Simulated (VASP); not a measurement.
# Fe (P6_3/mmc) in VASP: further runs

Runs on Fe. Level: r2SCAN. Tasks: single point.

All numbers are computed with VASP 6.6.1; they aren't measurements. Logs are shortened: lines on timing, memory, paths and dates and some standing lists are left out, and cuts for length are marked.

## 1. The cell of the first run

It takes space group P6_3/mmc (No. 194, hexagonal). Conventional cell: a = 2.533 Å, b = 2.533 Å, c = 4.388 Å, α = 90.00°, β = 90.00°, γ = 120.00°. Within 3.3 Å of Fe (site symmetry -6m2) lie 12 Fe at 2.53 to 2.64 Å.

## 2. Single point, r2SCAN, collinear spin, ferromagnetic start

File POSCAR:

```
Fe
1.0
    2.5326181136      0.0000000000      0.0000000000
   -1.2663090568      2.1933116245      0.0000000000
    0.0000000000      0.0000000000      4.3880556276
Fe
2
Direct
    0.3333333333      0.6666666667      0.2500000000
    0.6666666667      0.3333333333      0.7500000000
```

File INCAR.step1:

```
SYSTEM = Fe
ALGO = Normal
EDIFF = 1E-4
ENCUT = 520
GGA = PE
ISMEAR = 0
ISPIN = 2
LASPH = .TRUE.
LCHARG = .FALSE.
LMAXMIX = 4
LREAL = .FALSE.
LWAVE = .TRUE.
MAGMOM = 3.23 3.23
NBANDS = 19
NELM = 150
PREC = Accurate
SIGMA = 0.1
```

File INCAR.step2:

```
SYSTEM = Fe
ALGO = Normal
EDIFF = 1E-6
ENCUT = 520
ISIF = 2
ISMEAR = 0
ISPIN = 2
ISTART = 1
LASPH = .TRUE.
LCHARG = .FALSE.
LMAXMIX = 4
LMIXTAU = .TRUE.
LORBIT = 11
LREAL = .FALSE.
LWAVE = .FALSE.
MAGMOM = 3.23 3.23
METAGGA = R2SCAN
NBANDS = 19
NELM = 150
PREC = Accurate
SIGMA = 0.1
```

File KPOINTS:

```
k-points
0
G
  24 24 14
  0 0 0
```

Potentials or basis: VASP PAW PBE potentials, release 64 (Fe).

Launch:

```console
$ cat potpaw_PBE.64/Fe/POTCAR > POTCAR
$ cp INCAR.step1 INCAR
$ mpirun -np 1 vasp_std > vasp.out
$ cp INCAR.step2 INCAR
$ mpirun -np 1 vasp_std > vasp.out
```

OUTCAR:

```text
SYSTEM = Fe
   EDIFF = 1E-6
   ENCUT = 520
   ISIF = 2
   ISMEAR = 0
   ISPIN = 2
   ISTART = 1
   LASPH = .TRUE.
   LORBIT = 11
   LREAL = .FALSE.
   METAGGA = R2SCAN
   NELM = 150
   PREC = Accurate

 ion  position               nearest neighbor table
   1  0.333  0.667  0.250-   2 2.64   2 2.64   2 2.64   2 2.64   2 2.64   2 2.64
   2  0.667  0.333  0.750-   1 2.64   1 2.64   1 2.64   1 2.64   1 2.64   1 2.64

  LATTYP: Found a hexagonal cell.
 ALAT       =     2.5326181136
 C/A-ratio  =     1.7326163799

  Lattice vectors:

 A1 = (   2.5326181136,   0.0000000000,   0.0000000000)
 A2 = (  -1.2663090568,   2.1933116245,   0.0000000000)
 A3 = (   0.0000000000,   0.0000000000,   4.3880556276)

Analysis of symmetry for initial positions (statically):
=====================================================================
 Subroutine PRICEL returns:
 Original cell was already a primitive cell.

 Routine SETGRP: Setting up the symmetry group for a
 hexagonal supercell.

 Subroutine GETGRP returns: Found 24 space group operations
 (whereof 12 operations were pure point group operations)
 out of a pool of 24 trial point group operations.

The static configuration has the point symmetry D_3d.
 The point group associated with its full space group is D_6h.

Analysis of symmetry for dynamics (positions and initial velocities):
=====================================================================
 Subroutine PRICEL returns:
 Original cell was already a primitive cell.

 Routine SETGRP: Setting up the symmetry group for a
 hexagonal supercell.

 Subroutine GETGRP returns: Found 24 space group operations
 (whereof 12 operations were pure point group operations)
 out of a pool of 24 trial point group operations.

The dynamic configuration has the point symmetry D_3d.
 The point group associated with its full space group is D_6h.

Analysis of structural, dynamic, and magnetic symmetry:
=====================================================================
 Subroutine PRICEL returns:
 Original cell was already a primitive cell.

 Routine SETGRP: Setting up the symmetry group for a
 hexagonal supercell.

 Subroutine GETGRP returns: Found 24 space group operations
 (whereof 12 operations were pure point group operations)
 out of a pool of 24 trial point group operations.

The overall configuration has the point symmetry D_3d.
 The point group associated with its full space group is D_6h.

 Subroutine INISYM returns: Found 24 space group operations
 (whereof 12 operations are pure point group operations),
 and found     1 'primitive' translations

----------------------------------------------------------------------------------------

                                     Primitive cell
[... 112 lines left out ...]
  volume/ion in A,a.u.               =      12.19        82.24
  Fermi-wavevector in a.u.,A,eV,Ry     =   1.422768  2.688642 27.541850  2.024269
  Thomas-Fermi vector in A             =   2.543437
   LORBIT       =     11    0 simple, 1 ext, 2 COOP (PROOUT), +10 PAW based schemes
   METAGGA = R2SCAN    functional components
   LHFCALC =     F    Hartree Fock is set to
   AEXX    =    0.0000 exact exchange contribution
   IVDW    =     0    specifies the selected vdW correction
   LEPSILON=     F    determine dielectric tensor
   LRPA    =     F    only Hartree local field effects (RPA)
 spin polarized calculation
 Gauss-broadening in eV      SIGMA  =   0.10
  energy-cutoff  :      520.00
  volume of cell :       24.37
 maximum number of plane-waves:       681
 NGX is ok and might be reduce to    20

 number of electron      15.9999997 magnetization       5.5441030

 Free energy of the ion-electron system (eV)
  ---------------------------------------------------
  ext. energy  EPLUGINS =         0.00000000
  ---------------------------------------------------
  free energy    TOTEN  =       -28.39450783 eV

  energy without entropy =      -28.38360885  energy(sigma->0) =      -28.38905834

 E-fermi :   5.5996     XC(G=0): -13.7799

 val. band max:        5.5994703742   @ k =   0.4583   0.0833   0.0000
 cond. band min:       5.5996712527   @ k =   0.1250   0.0417   0.1429
 fundamental gap:      0.0002008785
 Fermi energy:         5.5996150323

 spin component 1

 k-point     1 :       0.0000    0.0000    0.0000
  band No.  band energies     occupation
      1      -3.2555      1.00000
      2       0.0738      1.00000
      3       2.1887      1.00000
      4       2.2904      1.00000
      5       2.2904      1.00000
      6       2.5153      1.00000
[... 517 lines left out ...]
     18      26.8843      0.00000
     19      27.7438      0.00000

 [... further k-points ...]

 spin component 2

 k-point     1 :       0.0000    0.0000    0.0000
  band No.  band energies     occupation
      1      -3.6450      1.00000
      2       1.4195      1.00000
      3       4.2049      1.00000
      4       4.9849      1.00000
      5       5.9178      0.00000
      6       5.9178      0.00000
[... 517 lines left out ...]
     18      26.8562      0.00000
     19      29.0734      0.00000

 [... further k-points ...]
[... 5 lines left out ...]
  --------------------------------------------------------------------------------------
  -------------------------------------------------------------------------------------
  Total       -0.0620093     -0.0620093     -0.0143496      0.0000000     -0.0000000      0.0000000
  in kB       -4.0759173     -4.0759173     -0.9432119      0.0000000     -0.0000000      0.0000000
  external PRESSURE =      -3.0316822 kB  Pullay stress =       0.0000000 kB

 VOLUME and BASIS-vectors are now :
 -----------------------------------------------------------------------------
  energy-cutoff  :      520.00
  volume of cell :       24.37
      direct lattice vectors                 reciprocal lattice vectors
     2.532618114  0.000000000  0.000000000     0.394848317  0.227965782  0.000000000
    -1.266309057  2.193311625  0.000000000     0.000000000  0.455931564  0.000000000
     0.000000000  0.000000000  4.388055628     0.000000000  0.000000000  0.227891368

 POSITION                                       TOTAL-FORCE (eV/Angst)
 -----------------------------------------------------------------------------------
     -0.00000      1.46221      1.09701         0.000000      0.000000      0.000000
      1.26631      0.73110      3.29104        -0.000000     -0.000000      0.000000
 -----------------------------------------------------------------------------------
    total drift:                               -0.000000     -0.000000     -0.000000

  FREE ENERGIE OF THE ION-ELECTRON SYSTEM (eV)
  ---------------------------------------------------
  free  energy   TOTEN  =       -28.3945078334 eV

  energy  without entropy=      -28.3836088517  energy(sigma->0) =      -28.38905834

 total charge

# of ion       s       p       d       tot
------------------------------------------
    1        0.479   0.518   6.150   7.147
    2        0.479   0.518   6.150   7.147
--------------------------------------------------
tot          0.958   1.036  12.300  14.294

 magnetization (x)

# of ion       s       p       d       tot
------------------------------------------
    1       -0.009  -0.076   2.901   2.815
    2       -0.009  -0.076   2.901   2.815
--------------------------------------------------
tot         -0.019  -0.153   5.802   5.631
```

OUTCAR.step1:

```text
SYSTEM = Fe
   EDIFF = 1E-4
   ENCUT = 520
   GGA = PE
   ISMEAR = 0
   ISPIN = 2
[... 1303 lines left out ...]
     -0.00000      1.46221      1.09701         0.000000     -0.000000      0.000000
      1.26631      0.73110      3.29104        -0.000000      0.000000      0.000000
 -----------------------------------------------------------------------------------
    total drift:                               -0.000000      0.000000     -0.000000

  FREE ENERGIE OF THE ION-ELECTRON SYSTEM (eV)
  ---------------------------------------------------
  free  energy   TOTEN  =       -16.0969837641 eV

  energy  without entropy=      -16.0840419594  energy(sigma->0) =      -16.09051286
```

OSZICAR.step1:

```text
N       E                     dE             d eps       ncg     rms          rms(c)
DAV:   1     0.789186744721E+02    0.78919E+02   -0.71551E+03 38000   0.106E+03
DAV:   2    -0.143384788829E+02   -0.93257E+02   -0.83369E+02 37388   0.201E+02
DAV:   3    -0.177101029265E+02   -0.33716E+01   -0.32358E+01 41346   0.493E+01
DAV:   4    -0.177375144026E+02   -0.27411E-01   -0.27397E-01 41493   0.416E+00
DAV:   5    -0.177378196322E+02   -0.30523E-03   -0.30522E-03 41580   0.406E-01    0.153E+01
DAV:   6    -0.162929560611E+02    0.14449E+01   -0.77642E+00 40483   0.553E+01    0.104E+01
DAV:   7    -0.161020340723E+02    0.19092E+00   -0.91048E-01 43395   0.167E+01    0.498E+00
DAV:   8    -0.161099162401E+02   -0.78822E-02   -0.37967E-02 48313   0.169E+00    0.245E+00
DAV:   9    -0.160932104185E+02    0.16706E-01   -0.71277E-03 50930   0.789E-01    0.837E-01
DAV:  10    -0.160969074692E+02   -0.36971E-02   -0.49500E-03 53459   0.842E-01    0.173E-01
DAV:  11    -0.160969837641E+02   -0.76295E-04   -0.22436E-04 38738   0.203E-01
   1 F= -.16096984E+02 E0= -.16090513E+02  d E =-.129418E-01  mag=     5.1456
```

Wall time 31 min (1 thread of Intel Xeon Platinum 8375C at 2.90GHz (Ice Lake), shared host); peak memory 0.41 GiB.

Results:

| Quantity | Value |
| --- | --- |
| Free energy | -28.3945 eV |
| Pressure | -0.3 GPa |
| Net moment | 5.54 μB per cell |
| Site moments | Fe +2.81 μB |
| Valence electrons inside the program's atomic spheres | Fe 7.15 |

Stress tensor (GPa, compression positive):
```
-0.41  0.00  0.00
 0.00 -0.41  0.00
 0.00  0.00 -0.09
```

Levels at points of the mesh, in eV from the Fermi level:
Spin up:
```
           k point  band 8  band 9  band 10  band 11  band 12  band 13  band 14  band 15
(0.00, 0.00, 0.00)   -2.64   -2.64    -1.82    -1.82    -1.01     4.79    22.09    22.25
(0.50, 0.00, 0.00)   -1.72   -1.33    -1.24     0.99     3.01     8.54     9.18    11.46
(0.00, 0.00, 0.50)   -3.33   -2.08    -2.08    -2.08    -2.08    12.46    12.46    22.73
(0.50, 0.00, 0.50)   -1.62   -1.28    -1.28     1.29     1.29     6.68     6.68    17.43
```
Spin down:
| k point | band 2 | band 3 | band 4 | band 5 | band 6 | band 7 | band 8 | band 9 |
| --- | --- | --- | --- | --- | --- | --- | --- | --- |
| (0.00, 0.00, 0.00) | -4.18 | -1.39 | -0.61 | 0.32 | 0.32 | 0.64 | 0.64 | 1.96 |
| (0.50, 0.00, 0.00) | -3.00 | -2.27 | -1.69 | -0.05 | 0.09 | 0.90 | 2.81 | 2.93 |
| (0.00, 0.00, 0.50) | -7.13 | -1.26 | -1.26 | 0.36 | 0.36 | 0.36 | 0.36 | 2.59 |
| (0.50, 0.00, 0.50) | -3.34 | -1.68 | -1.68 | 0.43 | 0.43 | 1.88 | 1.88 | 2.88 |

Caveat: the PAW data sets were made with another functional, which shifts forces and pressure a little.

## 3. Single point, r2SCAN

This run uses another cell than the first one: it holds 4 atoms, not 2.

File POSCAR:

```
Fe
1.0
    3.6675827858      0.0000000000      0.0000000000
   -1.8337913929      3.1762198630      0.0000000000
    0.0000000000      0.0000000000      4.2321003042
Fe
4
Direct
    0.0000000000      0.0000000000      0.2500000000
    0.0000000000      0.0000000000      0.7500000000
    0.3333333333      0.6666666667      0.7500000000
    0.6666666667      0.3333333333      0.2500000000
```

File INCAR.step1:

```
  ALGO = Normal
  EDIFF = 1E-4
  ENCUT = 520
  GGA = PE
  ISMEAR = 0
  LASPH = True
  LCHARG = False
  LREAL = False
  LWAVE = True
  NBANDS = 24
  NELM = 100
  PREC = Accurate
  SIGMA = 0.1
```

File INCAR.step2:

```
  ALGO = Normal
  EDIFF = 1E-7
  ENCUT = 520
  ISIF = 2
  ISMEAR = 0
  ISTART = 1
  LASPH = True
  LCHARG = True
  LELF = True
  LMIXTAU = True
  LREAL = False
  LVHAR = True
  LWAVE = False
  METAGGA = R2SCAN
  NBANDS = 24
  NELM = 100
  PREC = Accurate
  SIGMA = 0.1
```

File KPOINTS:

```
k-points
0
Gamma
  9 9 2
```

Potentials or basis: VASP PAW PBE potentials, release 64 (Fe).

Launch:

```console
$ cat potpaw_PBE.64/Fe/POTCAR > POTCAR
$ cp INCAR.step1 INCAR
$ mpirun -np 1 vasp_std > vasp.out
$ cp INCAR.step2 INCAR
$ mpirun -np 1 vasp_std > vasp.out
```

Run time: 2.7 min. Hardware: 1 thread of AMD EPYC 7R43 (Zen 3), shared host; peak memory 0.13 GiB.

The run converged. Its results:

```
Free energy            : -50.4419 eV
Pressure               : -0.4 GPa
Band gap on the k mesh : zero (band 16 reaches 5.67 eV, above the bottom of band 17 at 4.88 eV)
```

Stress tensor (GPa, compression positive):
```
-0.70  0.00  0.00
 0.00 -0.70  0.00
 0.00  0.00  0.07
```

Levels at points of the mesh, in eV from the Fermi level:
```
           k point  band 13  band 14  band 15  band 16  band 17  band 18  band 19  band 20
(0.00, 0.00, 0.00)    -1.53    -1.32    -1.32    -0.66    -0.23     0.30     0.30     0.58
(0.00, 0.00, 0.50)    -1.08    -1.08    -1.08    -1.08    -0.30    -0.30     0.00     0.00
```

Caveat: the k points lie up to 0.74 Å⁻¹ apart; the PAW data sets were made with another functional, which shifts forces and pressure a little; the run has no spin polarisation. Spin polarisation is off, so any magnetic state and its effect on volume and gap are missing.
